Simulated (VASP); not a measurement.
# Ir (Fm-3m) in VASP: further runs

Aim: see how the results for Ir move with the level of theory and the settings. Levels: PBE0, PBEsol-based screened hybrid with 25 % exact exchange. Tasks: single point, relaxation of cell and atoms.

All numbers are computed with VASP 6.6.1; they aren't measurements. Logs are shortened: lines on timing, memory, paths and dates and some standing lists are left out, and cuts for length are marked.

### Step 1. The cell of the first run

Symmetry: Fm-3m, No. 225, cubic system. The conventional cell has a = 3.826 Å, b = 3.826 Å, c = 3.826 Å, α = 90.00°, β = 90.00°, γ = 90.00°. Within 3.6 Å of Ir (site symmetry m-3m) lie 12 Ir at 2.71 Å.

### Step 2. Single point, PBE0

Input file POSCAR:

```
Ir
1.0
    0.0000000000      1.9130939566      1.9130939566
    1.9130939566      0.0000000000      1.9130939566
    1.9130939566      1.9130939566      0.0000000000
Ir
1
Direct
    0.0000000000      0.0000000000      0.0000000000
```

Input file INCAR.step1:

```
SYSTEM = Ir
  ALGO = Normal
  EDIFF = 1E-5
  ENCUT = 520
  GGA = PE
  ISIF = 2
  ISMEAR = -1
  LASPH = .True.
  LCHARG = .False.
  LREAL = .False.
  LWAVE = .True.
  NBANDS = 10
  NELM = 60
  PREC = Accurate
  SIGMA = 0.05
```

Input file INCAR.step2:

```
SYSTEM = Ir
  AEXX = 0.25
  ALGO = Normal
  EDIFF = 1E-6
  ENCUT = 520
  GGA = PE
  ISIF = 2
  ISMEAR = -1
  ISTART = 1
  LASPH = .True.
  LCHARG = .False.
  LHFCALC = .True.
  LREAL = .False.
  LWAVE = .False.
  NBANDS = 10
  NELM = 60
  PREC = Accurate
  PRECFOCK = Normal
  SIGMA = 0.05
```

Input file KPOINTS:

```
k-points
0
Gamma
  6 6 6
  0 0 0
```

Potentials or basis: VASP PAW PBE potentials, release 64 (Ir).

Started as:

```sh
> cat potpaw_PBE.64/Ir/POTCAR > POTCAR
> cp INCAR.step1 INCAR
> mpirun -np 1 vasp_std > vasp.out
> cp INCAR.step2 INCAR
> mpirun -np 1 vasp_std > vasp.out
```

OUTCAR:

```text
SYSTEM = Ir
   AEXX = 0.25
   EDIFF = 1E-6
   ENCUT = 520
   GGA = PE
   ISIF = 2
   ISMEAR = -1
   ISTART = 1
   LASPH = .True.
   LHFCALC = .True.
   LREAL = .False.
   NELM = 60
   PREC = Accurate
   PRECFOCK = Normal

 ion  position               nearest neighbor table
   1  0.000  0.000  0.000-

  LATTYP: Found a face centered cubic cell.
 ALAT       =     3.8261879132

  Lattice vectors:

 A1 = (   0.0000000000,   1.9130939566,   1.9130939566)
 A2 = (   1.9130939566,   0.0000000000,   1.9130939566)
 A3 = (   1.9130939566,   1.9130939566,   0.0000000000)

Analysis of symmetry for initial positions (statically):
=====================================================================
 Subroutine PRICEL returns:
 Original cell was already a primitive cell.

 Routine SETGRP: Setting up the symmetry group for a
 face centered cubic supercell.

 Subroutine GETGRP returns: Found 48 space group operations
 (whereof 48 operations were pure point group operations)
 out of a pool of 48 trial point group operations.

The static configuration has the point symmetry O_h .

Analysis of symmetry for dynamics (positions and initial velocities):
=====================================================================
 Subroutine PRICEL returns:
 Original cell was already a primitive cell.

 Routine SETGRP: Setting up the symmetry group for a
 face centered cubic supercell.

 Subroutine GETGRP returns: Found 48 space group operations
 (whereof 48 operations were pure point group operations)
 out of a pool of 48 trial point group operations.

The dynamic configuration has the point symmetry O_h .

 Subroutine INISYM returns: Found 48 space group operations
 (whereof 48 operations are pure point group operations),
 and found     1 'primitive' translations

----------------------------------------------------------------------------------------

                                     Primitive cell

  volume of cell :      14.0036

  direct lattice vectors                    reciprocal lattice vectors
     0.000000000  1.913093957  1.913093957    -0.261356740  0.261356740  0.261356740
     1.913093957  0.000000000  1.913093957     0.261356740 -0.261356740  0.261356740
     1.913093957  1.913093957  0.000000000     0.261356740  0.261356740 -0.261356740

  length of vectors
     2.705523420  2.705523420  2.705523420     0.452683153  0.452683153  0.452683153
[... 80 lines left out ...]
   PSTRESS=    0.0 pullay stress
   NELECT =       9.0000    total number of electrons
   NUPDOWN=      -1.0000    fix difference up-down
   EMIN   =  10.00;   EMAX   =-10.00  energy-range for DOS
   EFERMI =   0.00;   METHOD = LEGACY
   ISMEAR =    -1;   SIGMA  =   0.05  broadening in eV -4-tet -1-fermi 0-gaus
   EFERMI_NEDOS =   21; number of points for ismear=-14 and -15
   IALGO  =     38    algorithm
   IMIX   =      1    mixing-type and parameters
     AMIX     =   0.40;   BMIX     =  1.00
     AMIX_MAG =   1.60;   BMIX_MAG =  1.00
  volume/ion in A,a.u.               =      14.00        94.50
  Fermi-wavevector in a.u.,A,eV,Ry     =   1.412785  2.669776 27.156699  1.995961
  Thomas-Fermi vector in A             =   2.534498
   LORBIT       =      0    0 simple, 1 ext, 2 COOP (PROOUT), +10 PAW based schemes
   GGA     = PE    functional components
   LHFCALC =     T    Hartree Fock is set to
   PRECFOCK=normal    Normal, Fast or Accurate (Low or Medium for compatibility)
   ENCUT4O =  -1.0   cutoff for four orbital integrals eV
   NKREDX  =     1    reduce k-point grid by
   NKREDY  =     1    reduce k-point grid by
   NKREDZ  =     1    reduce k-point grid by
   AEXX    =    0.2500 exact exchange contribution
   HFSCREEN=    0.0000 screening length (either q_TF or 0.3 A-1)
   HFSCREENC=   0.0000 screening length for correlation (either q_TF or 0.3 A-1)
   ENCUTFOCK=  -1.0 apply spherical cutoff to Coloumb kernel
   IVDW    =     0    specifies the selected vdW correction
   LEPSILON=     F    determine dielectric tensor
   LRPA    =     F    only Hartree local field effects (RPA)
 non-spin polarized calculation
  energy-cutoff  :      520.00
  volume of cell :       14.00
 maximum number of plane-waves:       388
  NGX = 16; NGY = 16; NGZ = 16

 number of electron       9.0000001 magnetization

 Free energy of the ion-electron system (eV)
  ---------------------------------------------------
  ext. energy  EPLUGINS =         0.00000000
  ---------------------------------------------------
  free energy    TOTEN  =       -10.90399934 eV

  energy without entropy =      -10.89727604  energy(sigma->0) =      -10.90063769

 E-fermi :   9.5399     XC(G=0): -11.0035

 val. band max:        9.4826863851   @ k =   0.5000   0.3333   0.1667
 cond. band min:      10.2429047298   @ k =   0.3333   0.0000   0.0000
 fundamental gap:      0.7602183447
 Fermi energy:         9.5398789986

 k-point     1 :       0.0000    0.0000    0.0000
  band No.  band energies     occupation
      1      -2.5788      2.00000
      2       5.2128      2.00000
      3       5.2128      2.00000
      4       5.2128      2.00000
      5       8.0584      2.00000
      6       8.0584      2.00000
      7      26.0719      0.00000
      8      31.9628      0.00000
      9      31.9628      0.00000
     10      31.9628      0.00000
[... 183 lines left out ...]
 k-point    16 :      -0.3333    0.5000    0.1667
  band No.  band energies     occupation
      1       1.8711      2.00000
      2       2.6487      2.00000
      3       6.3028      2.00000
      4       8.4354      2.00000
      5      12.4005      0.00000
      6      18.2540      0.00000
      7      20.3563      0.00000
      8      22.3811      0.00000
      9      25.0195      0.00000
     10      37.0791      0.00000

------------------------ aborting loop because EDIFF is reached ----------------------------------------

  FORCE on cell =-STRESS in cart. coord.  units (eV):
  Direction    XX          YY          ZZ          XY          YZ          ZX
  --------------------------------------------------------------------------------------
  -------------------------------------------------------------------------------------
  Total        0.1953494      0.1953494      0.1953494      0.0000000      0.0000000      0.0000000
  in kB       22.3503236     22.3503236     22.3503236      0.0000000      0.0000000      0.0000000
  external PRESSURE =      22.3503236 kB  Pullay stress =       0.0000000 kB

 VOLUME and BASIS-vectors are now :
 -----------------------------------------------------------------------------
  energy-cutoff  :      520.00
  volume of cell :       14.00
      direct lattice vectors                 reciprocal lattice vectors
     0.000000000  1.913093957  1.913093957    -0.261356740  0.261356740  0.261356740
     1.913093957  0.000000000  1.913093957     0.261356740 -0.261356740  0.261356740
     1.913093957  1.913093957  0.000000000     0.261356740  0.261356740 -0.261356740

 POSITION                                       TOTAL-FORCE (eV/Angst)
 -----------------------------------------------------------------------------------
      0.00000      0.00000      0.00000        -0.000000      0.000000      0.000000
 -----------------------------------------------------------------------------------
    total drift:                                0.000000      0.000000     -0.000000

  FREE ENERGIE OF THE ION-ELECTRON SYSTEM (eV)
  ---------------------------------------------------
  free  energy   TOTEN  =       -10.9039993372 eV

  energy  without entropy=      -10.8972760423  energy(sigma->0) =      -10.90063769
```

OSZICAR.step1:

```text
N       E                     dE             d eps       ncg     rms          rms(c)
DAV:   1     0.521928234420E+02    0.52193E+02   -0.43279E+03   320   0.817E+02
DAV:   2    -0.829552744983E+01   -0.60488E+02   -0.56180E+02   332   0.200E+02
DAV:   3    -0.931964877792E+01   -0.10241E+01   -0.10221E+01   398   0.318E+01
DAV:   4    -0.932970922757E+01   -0.10060E-01   -0.10059E-01   354   0.301E+00
DAV:   5    -0.932992383988E+01   -0.21461E-03   -0.21461E-03   364   0.430E-01    0.157E+01
DAV:   6    -0.887029894618E+01    0.45962E+00   -0.75269E-01   356   0.108E+01    0.655E+00
DAV:   7    -0.877506357739E+01    0.95235E-01   -0.27784E-01   384   0.609E+00    0.141E+00
DAV:   8    -0.877223604907E+01    0.28275E-02   -0.20857E-03   338   0.481E-01    0.103E+00
DAV:   9    -0.876852722245E+01    0.37088E-02   -0.21914E-03   364   0.657E-01    0.118E-02
DAV:  10    -0.876852999372E+01   -0.27713E-05   -0.12008E-05   380   0.309E-02
   1 F= -.87685300E+01 E0= -.87631800E+01  d E =-.107000E-01
```

It took 2.4 min on 1 thread of Intel Xeon 6975P-C (Granite Rapids), shared host; peak memory 0.14 GiB.

What came out:

- Free energy: -10.9040 eV
- Pressure: 2.2 GPa
- Band gap on the k mesh: zero (an odd number of electrons rules out a gap without spin polarisation)

Caveat: the k points lie up to 0.47 Å⁻¹ apart, too coarse for converged energies and pressures of a metal; the PAW data sets were made with another functional, which shifts forces and pressure a little; spin-orbit coupling is left out, which moves the levels of the heavy elements.

### Step 3. Single point, PBE0, non-collinear spin, zero start, spin-orbit coupling

This run uses another cell than the first one, of 14.06 Å³/atom.

Input file POSCAR:

```
Ir
1.0
    0.0000000000      1.9156000000      1.9156000000
    1.9156000000      0.0000000000      1.9156000000
    1.9156000000      1.9156000000      0.0000000000
Ir
1
Direct
    0.0000000000      0.0000000000      0.0000000000
```

Input file INCAR.step1:

```
SYSTEM = Ir
ALGO = Normal
EDIFF = 1E-5
ENCUT = 520
GGA = PE
GGA_COMPAT = .FALSE.
ISIF = 2
ISMEAR = -1
LASPH = .TRUE.
LMAXMIX = 4
LORBIT = 11
LORBMOM = .TRUE.
LREAL = .FALSE.
LSORBIT = .TRUE.
LWAVE = .TRUE.
MAGMOM = 0 0 0
NBANDS = 20
NELM = 150
PREC = Accurate
SIGMA = 0.05
```

Input file INCAR.step2:

```
SYSTEM = Ir
AEXX = 0.25
ALGO = Normal
EDIFF = 1E-7
ENCUT = 520
GGA = PE
GGA_COMPAT = .FALSE.
ISIF = 2
ISMEAR = -1
ISTART = 1
LASPH = .TRUE.
LCHARG = .TRUE.
LHFCALC = .TRUE.
LMAXMIX = 4
LORBIT = 11
LORBMOM = .TRUE.
LREAL = .FALSE.
LSORBIT = .TRUE.
LVHAR = .TRUE.
LWAVE = .FALSE.
MAGMOM = 0 0 0
NBANDS = 20
NELM = 150
PREC = Accurate
PRECFOCK = Normal
SIGMA = 0.05
```

Input file KPOINTS:

```
k-points
0
G
  5 5 5
  0 0 0
```

Potentials or basis: VASP PAW PBE potentials, release 64 (Ir).

Started as:

```sh
> cat potpaw_PBE.64/Ir/POTCAR > POTCAR
> cp INCAR.step1 INCAR
> mpirun -np 1 vasp_ncl > vasp.out
> cp INCAR.step2 INCAR
> mpirun -np 1 vasp_ncl > vasp.out
```

Wall time 43 min (1 thread of Intel Xeon 6975P-C (Granite Rapids), shared host); peak memory 0.17 GiB.

The run converged. Its results:

| Property | Result |
| --- | --- |
| Free energy | -11.2992 eV |
| Pressure | 7.7 GPa |
| Net moment | 0.10 μB per cell |
| Valence electrons inside the program's atomic spheres | Ir 8.45 |

Moments on the atoms (μB; x, y, z):
```
Ir  0.00 0.00 0.00
```

Caveat: the k points lie up to 0.57 Å⁻¹ apart; a moment this small can come from the mesh or the smearing; the PAW data sets were made with another functional, which shifts forces and pressure a little.

(Part 1 of 2 ends here.)

The gap in the log of VASP goes by the Fermi energy; the results here count the filled bands.